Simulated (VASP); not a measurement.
# I (Cmce) in VASP: a series of runs

I is run at these levels: r2SCAN; tasks: single point.

Program: VASP 6.6.1. These are calculated values, not measurements. Logs are shortened: lines on timing, memory, paths and dates and some standing lists are left out, and cuts for length are marked.

## (1) The cell of the first run

It takes space group Cmce (No. 64, orthorhombic). The conventional cell has a = 7.446 Å, b = 4.562 Å, c = 9.783 Å, α = 90.00°, β = 90.00°, γ = 90.00°. Within 3.7 Å of I (site symmetry m) lie 3 I at 2.77 to 3.41 Å.

## (2) Single point, r2SCAN (41.54 Å³/atom)

Input file POSCAR:

```
I
1.0
    3.7229681741     -2.2808799674      0.0000000000
    3.7229681741      2.2808799674      0.0000000000
    0.0000000000      0.0000000000      9.7829735659
I
4
Direct
    0.8399608930      0.1600391070      0.8794284395
    0.3399608930      0.6600391070      0.6205715605
    0.1600391070      0.8399608930      0.1205715605
    0.6600391070      0.3399608930      0.3794284395
```

Input file INCAR.step1:

```
SYSTEM = I
PREC = Accurate ; ENCUT = 520
ISMEAR = 0 ; SIGMA = 0.02
LREAL = .False. ; LASPH = .True.
NELM = 60 ; NBANDS = 22
GGA = PE ; ALGO = Normal
EDIFF = 1E-4 ; LWAVE = .True.
LCHARG = .False.
```

Input file INCAR.step2:

```
SYSTEM = I
PREC = Accurate ; ENCUT = 520
EDIFF = 1E-7 ; ISMEAR = 0
SIGMA = 0.02 ; LREAL = .False.
LASPH = .True. ; NELM = 60
ALGO = Normal ; ISIF = 2
LWAVE = .False. ; LCHARG = .False.
METAGGA = R2SCAN ; LMIXTAU = .True.
NBANDS = 22 ; ISTART = 1
```

Input file KPOINTS:

```
Automatic mesh
0
Gamma
  8 8 4
  0 0 0
```

Potentials or basis: VASP PAW PBE potentials, release 64 (I).

Command:

```bash
cat potpaw_PBE.64/I/POTCAR > POTCAR
cp INCAR.step1 INCAR
mpirun -np 1 vasp_std > vasp.out
cp INCAR.step2 INCAR
mpirun -np 1 vasp_std > vasp.out
```

OUTCAR:

```text
SYSTEM = I
   PREC = Accurate
   ENCUT = 520
   EDIFF = 1E-7
   ISMEAR = 0
   LREAL = .False.
   LASPH = .True.
   NELM = 60
   ISIF = 2
   METAGGA = R2SCAN
   ISTART = 1

 ion  position               nearest neighbor table
   1  0.840  0.160  0.879-   3 2.77   2 3.41   2 3.41
   2  0.340  0.660  0.621-   4 2.77   1 3.41   1 3.41
   3  0.160  0.840  0.121-   1 2.77   4 3.41   4 3.41
   4  0.660  0.340  0.379-   2 2.77   3 3.41   3 3.41

  LATTYP: Found a base centered orthorhombic cell.
 ALAT       =     4.5617599348
 B/A-ratio  =     1.6322508099
 C/A-ratio  =     2.1445612452

  Lattice vectors:

 A1 = (  -3.7229681741,  -2.2808799674,   0.0000000000)
 A2 = (   3.7229681741,  -2.2808799674,   0.0000000000)
 A3 = (   0.0000000000,   0.0000000000,   9.7829735659)

Analysis of symmetry for initial positions (statically):
=====================================================================
 Subroutine PRICEL returns:
 Original cell was already a primitive cell.

 Routine SETGRP: Setting up the symmetry group for a
 base centered orthorhombic supercell.

 Subroutine GETGRP returns: Found  8 space group operations
 (whereof  4 operations were pure point group operations)
 out of a pool of  8 trial point group operations.

The static configuration has the point symmetry C_2h.
 The point group associated with its full space group is D_2h.

Analysis of symmetry for dynamics (positions and initial velocities):
=====================================================================
 Subroutine PRICEL returns:
 Original cell was already a primitive cell.

 Routine SETGRP: Setting up the symmetry group for a
 base centered orthorhombic supercell.

 Subroutine GETGRP returns: Found  8 space group operations
 (whereof  4 operations were pure point group operations)
 out of a pool of  8 trial point group operations.

The dynamic configuration has the point symmetry C_2h.
 The point group associated with its full space group is D_2h.

 Subroutine INISYM returns: Found  8 space group operations
 (whereof  4 operations are pure point group operations),
 and found     1 'primitive' translations

----------------------------------------------------------------------------------------

                                     Primitive cell

  volume of cell :     166.1470

  direct lattice vectors                    reciprocal lattice vectors
     3.722968174 -2.280879967  0.000000000     0.134301444 -0.219213640  0.000000000
     3.722968174  2.280879967  0.000000000     0.134301444  0.219213640  0.000000000
     0.000000000  0.000000000  9.782973566     0.000000000  0.000000000  0.102218410

  length of vectors
     4.366108731  4.366108731  9.782973566     0.257082667  0.257082667  0.102218410

  position of ions in fractional coordinates (direct lattice)
     0.839960893  0.160039107  0.879428440
     0.339960893  0.660039107  0.620571560
     0.160039107  0.839960893  0.120571560
     0.660039107  0.339960893  0.379428440

  ion indices of the primitive-cell ions
   primitive index   ion index
                 1           1
                 2           2
                 3           3
                 4           4

----------------------------------------------------------------------------------------

 KPOINTS: Automatic mesh

Automatic generation of k-mesh.
 Grid dimensions read from file:
 generate k-points for:    8    8    4

 Generating k-lattice:

  Cartesian coordinates                     Fractional coordinates (reciprocal lattice)
     0.016787680 -0.027401705  0.000000000     0.125000000  0.000000000  0.000000000
     0.016787680  0.027401705  0.000000000     0.000000000  0.125000000  0.000000000
     0.000000000  0.000000000  0.025554602     0.000000000  0.000000000  0.250000000

  Length of vectors
     0.032135333  0.032135333  0.025554602

  Shift w.r.t. Gamma in fractional coordinates (k-lattice)
     0.000000000  0.000000000  0.000000000

 Subroutine IBZKPT returns following result:
 ===========================================

 Found     63 irreducible k-points:

 Following reciprocal coordinates:
            Coordinates               Weight
  0.000000  0.000000  0.000000      1.000000
  0.125000  0.000000  0.000000      4.000000
  0.250000  0.000000  0.000000      4.000000
  0.375000 -0.000000  0.000000      4.000000
  0.500000  0.000000  0.000000      2.000000
  0.125000  0.125000  0.000000      2.000000
[... 16 lines left out ...]
  0.125000  0.000000  0.250000      8.000000
  0.250000  0.000000  0.250000      8.000000
 [... further k-points ...]
   k-points           NKPTS =     63   k-points in BZ     NKDIM =     63   number of bands    NBANDS=     22
   number of dos      NEDOS =    301   number of ions     NIONS =      4
   total plane-waves  NPLWV =  81920
   dimension x,y,z NGX =    32 NGY =   32 NGZ =   80
   dimension x,y,z NGXF=    64 NGYF=   64 NGZF=  160
   ions per type =               4
   NGX,Y,Z   is equivalent  to a cutoff of  12.18, 12.18, 13.59 a.u.
   NGXF,Y,Z  is equivalent  to a cutoff of  24.37, 24.37, 27.19 a.u.
 SYSTEM =  I
   PREC   = accura    normal or accurate (medium, high low for compatibility)
   ISTART =      1    job   : 0-new  1-cont  2-samecut
   ICHARG =      0    charge: 1-file 2-atom 10-const
   ISPIN  =      1    spin polarized calculation?
   LNONCOLLINEAR =      F non collinear calculations
   LSORBIT =      F    spin-orbit coupling
   LASPH  =      T    aspherical Exc in radial PAW
   ENCUT  =  520.0 eV  38.22 Ry    6.18 a.u.   8.12  8.12 18.19*2*pi/ulx,y,z
   NELM   =     60;   NELMIN=  2; NELMDL=  0     # of ELM steps
   EDIFF  = 0.1E-06   stopping-criterion for ELM
   LREAL  =      F    real-space projection
   EDIFFG = 0.1E-05   stopping-criterion for IOM
   NSW    =      0    number of steps for IOM
   IBRION =     -1    ionic relax: 0-MD 1-quasi-New 2-CG
   NFREE  =      0    steps in history (QN), initial steepest desc. (CG)
   ISIF   =      2    stress and relaxation
   ISYM   =      2    0-nonsym 1-usesym 2-fastsym
   POTIM  = 0.5000    time-step for ionic-motion
   TEBEG  =    0.0;   TEEND  =   0.0 temperature during run
   PSTRESS=    0.0 pullay stress
   NELECT =      28.0000    total number of electrons
   NUPDOWN=      -1.0000    fix difference up-down
   EMIN   =  10.00;   EMAX   =-10.00  energy-range for DOS
   EFERMI =   0.00;   METHOD = LEGACY
   ISMEAR =     0;   SIGMA  =   0.02  broadening in eV -4-tet -1-fermi 0-gaus
   EFERMI_NEDOS =   21; number of points for ismear=-14 and -15
   IALGO  =     38    algorithm
   IMIX   =      4    mixing-type and parameters
     AMIX     =   0.40;   BMIX     =  1.00
     AMIX_MAG =   1.60;   BMIX_MAG =  1.00
  volume/ion in A,a.u.               =      41.54       280.30
  Fermi-wavevector in a.u.,A,eV,Ry     =   0.904267  1.708817 11.125465  0.817699
  Thomas-Fermi vector in A             =   2.027693
   LORBIT       =      0    0 simple, 1 ext, 2 COOP (PROOUT), +10 PAW based schemes
   METAGGA = R2SCAN    functional components
   LHFCALC =     F    Hartree Fock is set to
   AEXX    =    0.0000 exact exchange contribution
   IVDW    =     0    specifies the selected vdW correction
   LEPSILON=     F    determine dielectric tensor
   LRPA    =     F    only Hartree local field effects (RPA)
 non-spin polarized calculation
 Gauss-broadening in eV      SIGMA  =   0.02
  energy-cutoff  :      520.00
  volume of cell :      166.15
 maximum number of plane-waves:      4499
   NGX = 17   NGY = 17   NGZ = 37

 number of electron      28.0000000 magnetization

 Free energy of the ion-electron system (eV)
  ---------------------------------------------------
  ext. energy  EPLUGINS =         0.00000000
  ---------------------------------------------------
  free energy    TOTEN  =       -98.20901338 eV

  energy without entropy =      -98.20901338  energy(sigma->0) =      -98.20901338

 E-fermi :   2.6362     XC(G=0):  -8.5313

 val. band max:        2.5373336064   @ k =   0.0000   0.0000   0.0000
 cond. band min:       3.7132930733   @ k =   0.5000   0.3750   0.0000
 fundamental gap:      1.1759594668
 Fermi energy:         2.6361822564

 k-point     1 :       0.0000    0.0000    0.0000
  band No.  band energies     occupation
      1     -11.4898      2.00000
      2     -10.7872      2.00000
      3      -9.7030      2.00000
      4      -8.3784      2.00000
      5      -2.2240      2.00000
      6      -0.5841      2.00000
[... 14 lines left out ...]
     21      10.2170      0.00000
     22      10.8730      0.00000

 k-point     2 :       0.1250    0.0000    0.0000
  band No.  band energies     occupation
      1     -11.4252      2.00000
      2     -10.7634      2.00000
      3      -9.6524      2.00000
      4      -8.4349      2.00000
      5      -2.2019      2.00000
      6      -0.7628      2.00000
[... 14 lines left out ...]
     21      10.2679      0.00000
     22      10.4082      0.00000

 k-point     3 :       0.2500    0.0000    0.0000
  band No.  band energies     occupation
      1     -11.2485      2.00000
      2     -10.7156      2.00000
      3      -9.5129      2.00000
      4      -8.5964      2.00000
      5      -2.2005      2.00000
      6      -1.3274      2.00000
[... 14 lines left out ...]
     21      10.4231      0.00000
     22      10.8508      0.00000
[... 476 lines left out ...]
 k-point    23 :       0.1250    0.0000    0.2500
  band No.  band energies     occupation
      1     -11.3603      2.00000
      2     -10.9194      2.00000
      3      -9.4244      2.00000
      4      -8.5924      2.00000
      5      -2.0299      2.00000
      6      -1.0741      2.00000
[... 14 lines left out ...]
     21      10.2409      0.00000
     22      10.3440      0.00000

 k-point    24 :       0.2500    0.0000    0.2500
  band No.  band energies     occupation
      1     -11.1925      2.00000
      2     -10.8303      2.00000
      3      -9.3465      2.00000
      4      -8.7136      2.00000
      5      -2.0989      2.00000
      6      -1.4550      2.00000
[... 14 lines left out ...]
     21      10.2488      0.00000
     22      10.5867      0.00000

 [... further k-points ...]

------------------------ aborting loop because EDIFF is reached ----------------------------------------

  FORCE on cell =-STRESS in cart. coord.  units (eV):
  Direction    XX          YY          ZZ          XY          YZ          ZX
  --------------------------------------------------------------------------------------
  -------------------------------------------------------------------------------------
  Total        0.5992227      0.5748158      0.5338886      0.0000000      0.0000000      0.0000000
  in kB        5.7783815      5.5430228      5.1483568      0.0000000      0.0000000      0.0000000
  external PRESSURE =       5.4899204 kB  Pullay stress =       0.0000000 kB

 VOLUME and BASIS-vectors are now :
 -----------------------------------------------------------------------------
  energy-cutoff  :      520.00
  volume of cell :      166.15
      direct lattice vectors                 reciprocal lattice vectors
     3.722968174 -2.280879967  0.000000000     0.134301444 -0.219213640  0.000000000
     3.722968174  2.280879967  0.000000000     0.134301444  0.219213640  0.000000000
     0.000000000  0.000000000  9.782973566     0.000000000  0.000000000  0.102218410

 POSITION                                       TOTAL-FORCE (eV/Angst)
 -----------------------------------------------------------------------------------
      3.72297     -1.55082      8.60343         0.000000     -0.004283      0.003582
      3.72297      0.73006      6.07104         0.000000     -0.004283     -0.003582
      3.72297      1.55082      1.17955         0.000000      0.004283     -0.003582
      3.72297     -0.73006      3.71194         0.000000      0.004283      0.003582
 -----------------------------------------------------------------------------------
    total drift:                                0.000000     -0.000000      0.000000

  FREE ENERGIE OF THE ION-ELECTRON SYSTEM (eV)
  ---------------------------------------------------
  free  energy   TOTEN  =       -98.2090133779 eV

  energy  without entropy=      -98.2090133779  energy(sigma->0) =      -98.20901338
```

Run time: 5.8 min. Hardware: 1 thread of Intel Xeon 6975P-C (Granite Rapids), shared host; peak memory 0.4 GiB.

What came out:

* Free energy: -98.2090 eV
* Pressure: 0.5 GPa
* Largest force: 0.006 eV/Å
* Band gap on the k mesh: 1.18 eV (least direct gap 1.32 eV)

Forces on the atoms (eV/Å):
```
I    0.000 -0.004  0.004
I    0.000 -0.004 -0.004
I    0.000  0.004 -0.004
I    0.000  0.004  0.004
```

Levels at points of the mesh, in eV from the valence-band top:
| k point | band 10 | band 11 | band 12 | band 13 | band 14 | band 15 | band 16 | band 17 | band 18 | band 19 |
| --- | --- | --- | --- | --- | --- | --- | --- | --- | --- | --- |
| (0.00, 0.00, 0.00) | -1.33 | -1.10 | -0.66 | -0.33 | 0.00 | 1.32 | 2.22 | 5.49 | 5.80 | 6.03 |
| (0.50, 0.00, 0.00) | -1.80 | -1.55 | -1.55 | -0.70 | -0.70 | 2.35 | 2.35 | 5.76 | 5.76 | 7.79 |
| (0.50, 0.50, 0.00) | -2.19 | -1.80 | -1.50 | -0.87 | -0.44 | 1.18 | 1.92 | 5.33 | 6.35 | 6.46 |
| (0.00, 0.00, 0.50) | -1.29 | -0.94 | -0.94 | -0.14 | -0.14 | 1.60 | 1.60 | 6.15 | 6.15 | 6.43 |
| (0.50, 0.00, 0.50) | -1.86 | -0.92 | -0.92 | -0.02 | -0.02 | 1.56 | 1.56 | 6.18 | 6.18 | 6.83 |
| (0.50, 0.50, 0.50) | -1.91 | -1.23 | -1.23 | -1.17 | -1.17 | 1.39 | 1.39 | 6.33 | 6.33 | 7.43 |

Caveat: the PAW data sets were made with another functional, which shifts forces and pressure a little; spin-orbit coupling is left out, which moves the levels of the heavy elements. A k mesh can miss the band edges.

## (3) Single point, r2SCAN (42.86 Å³/atom)

This run uses another cell than the first one, of 42.86 Å³/atom.

Input file POSCAR:

```
I
1.0
    3.7965026908     -2.2993316491      0.0000000000
    3.7965026908      2.2993316491      0.0000000000
    0.0000000000      0.0000000000      9.8202192928
I
4
Direct
    0.8422842140      0.1577157860      0.8796164259
    0.3422842140      0.6577157860      0.6203835741
    0.1577157860      0.8422842140      0.1203835741
    0.6577157860      0.3422842140      0.3796164259
```

Input file INCAR.step1:

```
ALGO = Normal
EDIFF = 1E-4
ENCUT = 520
GGA = PE
ISMEAR = 0
LASPH = True
LCHARG = False
LREAL = False
LWAVE = True
NBANDS = 22
NELM = 80
PREC = Accurate
SIGMA = 0.02
```

Input file INCAR.step2:

```
ALGO = Normal
EDIFF = 1E-7
ENCUT = 520
ISIF = 2
ISMEAR = 0
ISTART = 1
LASPH = True
LCHARG = False
LMIXTAU = True
LREAL = False
LWAVE = False
METAGGA = R2SCAN
NBANDS = 22
NELM = 80
PREC = Accurate
SIGMA = 0.02
```

Input file KPOINTS:

```
k-points
0
Gamma
  8 8 4
```

Potentials or basis: VASP PAW PBE potentials, release 64 (I).

Command:

```bash
cat potpaw_PBE.64/I/POTCAR > POTCAR
cp INCAR.step1 INCAR
mpirun -np 1 vasp_std > vasp.out
cp INCAR.step2 INCAR
mpirun -np 1 vasp_std > vasp.out
```

It took 6.5 min on 1 thread of Intel Xeon 6975P-C (Granite Rapids), shared host; peak memory 0.45 GiB.

Results (log left out):

| Quantity | Value |
| --- | --- |
| Free energy | -98.2228 eV |
| Pressure | 0.2 GPa |
| Largest force | 0.012 eV/Å |
| Band gap on the k mesh | 1.20 eV (least direct gap 1.31 eV) |

Forces in eV/Å, atoms in the order of the input:
```
I    0.000 -0.006  0.010
I    0.000 -0.006 -0.010
I    0.000  0.006 -0.010
I    0.000  0.006  0.010
```

Levels at points of the mesh, in eV from the valence-band top:
| k point | band 12 | band 13 | band 14 | band 15 | band 16 | band 17 |
| --- | --- | --- | --- | --- | --- | --- |
| (0.00, 0.00, 0.00) | -0.62 | -0.37 | 0.00 | 1.31 | 2.20 | 5.57 |
| (0.50, 0.00, 0.00) | -1.50 | -0.68 | -0.68 | 2.33 | 2.33 | 5.80 |
| (0.50, 0.50, 0.00) | -1.45 | -0.80 | -0.39 | 1.20 | 1.94 | 5.43 |
| (0.00, 0.00, 0.50) | -0.95 | -0.15 | -0.15 | 1.60 | 1.60 | 6.08 |
| (0.50, 0.00, 0.50) | -0.87 | -0.03 | -0.03 | 1.58 | 1.58 | 6.20 |
| (0.50, 0.50, 0.50) | -1.20 | -1.09 | -1.09 | 1.42 | 1.42 | 6.40 |

Caveat: the PAW data sets were made with another functional, which shifts forces and pressure a little; spin-orbit coupling is left out, which moves the levels of the heavy elements. A k mesh can miss the band edges.

## (4) Single point, r2SCAN

This run uses another cell than the first one, of 44.19 Å³/atom.

Input file POSCAR:

```
I
1.0
    3.8674937007     -2.3182098157      0.0000000000
    3.8674937007      2.3182098157      0.0000000000
    0.0000000000      0.0000000000      9.8571740622
I
4
Direct
    0.8444604923      0.1555395077      0.8799806154
    0.3444604923      0.6555395077      0.6200193846
    0.1555395077      0.8444604923      0.1200193846
    0.6555395077      0.3444604923      0.3799806154
```

Input file INCAR.step1:

```
SYSTEM = I
PREC = Accurate
ENCUT = 520
ISMEAR = 0
SIGMA = 0.02
LREAL = .False.
LASPH = .True.
NELM = 100
NBANDS = 22
GGA = PE
ALGO = Normal
EDIFF = 1E-4
LWAVE = .True.
LCHARG = .False.
```

Input file INCAR.step2:

```
SYSTEM = I
PREC = Accurate
ENCUT = 520
EDIFF = 1E-6
ISMEAR = 0
SIGMA = 0.02
LREAL = .False.
LASPH = .True.
NELM = 100
ALGO = Normal
ISIF = 2
LWAVE = .False.
LCHARG = .False.
METAGGA = R2SCAN
LMIXTAU = .True.
NBANDS = 22
ISTART = 1
```

Input file KPOINTS:

```
regular mesh
0
Gamma
  8 8 4
  0 0 0
```

Command:

```bash
cat potpaw_PBE.64/I/POTCAR > POTCAR
cp INCAR.step1 INCAR
mpirun -np 1 vasp_std > vasp.out
cp INCAR.step2 INCAR
mpirun -np 1 vasp_std > vasp.out
```

Wall time 5.6 min (1 thread of Intel Xeon 6975P-C (Granite Rapids), shared host); peak memory 0.45 GiB.

The run converged. Its results:

```
Free energy            : -98.2268 eV
Pressure               : -0.1 GPa
Largest force          : 0.006 eV/Å
Band gap on the k mesh : 1.23 eV (least direct gap 1.31 eV)
```

Forces in eV/Å, atoms in the order of the input:
```
I    0.000 -0.005  0.003
I    0.000 -0.005 -0.003
I    0.000  0.005 -0.003
I    0.000  0.005  0.003
```

Levels at points of the mesh, in eV from the valence-band top:
```
           k point  band 12  band 13  band 14  band 15  band 16  band 17
(0.00, 0.00, 0.00)    -0.59    -0.39     0.00     1.31     2.19     5.62
(0.50, 0.00, 0.00)    -1.43    -0.65    -0.65     2.32     2.32     5.83
(0.50, 0.50, 0.00)    -1.40    -0.74    -0.34     1.23     1.96     5.52
(0.00, 0.00, 0.50)    -0.96    -0.16    -0.16     1.61     1.61     6.02
(0.50, 0.00, 0.50)    -0.82    -0.04    -0.04     1.61     1.61     6.22
(0.50, 0.50, 0.50)    -1.16    -1.01    -1.01     1.46     1.46     6.48
```

Caveat: the PAW data sets were made with another functional, which shifts forces and pressure a little; spin-orbit coupling is left out, which moves the levels of the heavy elements. r2SCAN opens gaps a little over a GGA but as a rule still falls short of measured ones.

## (5) Summary

| cell | gap on the mesh (eV) | pressure (GPa) | largest force (eV/Å) |
| --- | --- | --- | --- |
| a = 4.366, b = 4.366, c = 9.783 Å, angles 90.0, 90.0, 63.0°, 4 atoms, atomic positions A | 1.18 | 0.5 | 0.01 |
| a = 4.439, b = 4.439, c = 9.820 Å, angles 90.0, 90.0, 62.4°, 4 atoms, atomic positions B | 1.20 | 0.2 | 0.01 |
| a = 4.509, b = 4.509, c = 9.857 Å, angles 90.0, 90.0, 61.9°, 4 atoms, atomic positions C | 1.23 | -0.1 | 0.01 |

Alike in all rows: task single point; level r2SCAN; potentials or basis VASP PAW PBE potentials, release 64 (I); no spin polarisation; k mesh 8 × 8 × 4; cutoff (eV) 520; smearing gaussian 0.02 eV.

Caveats: the PAW data sets were made with another functional, which shifts forces and pressure a little; spin-orbit coupling is left out, which moves the levels of the heavy elements.

Total energies depend on the potentials used, so only differences within one code and one set of settings carry meaning.
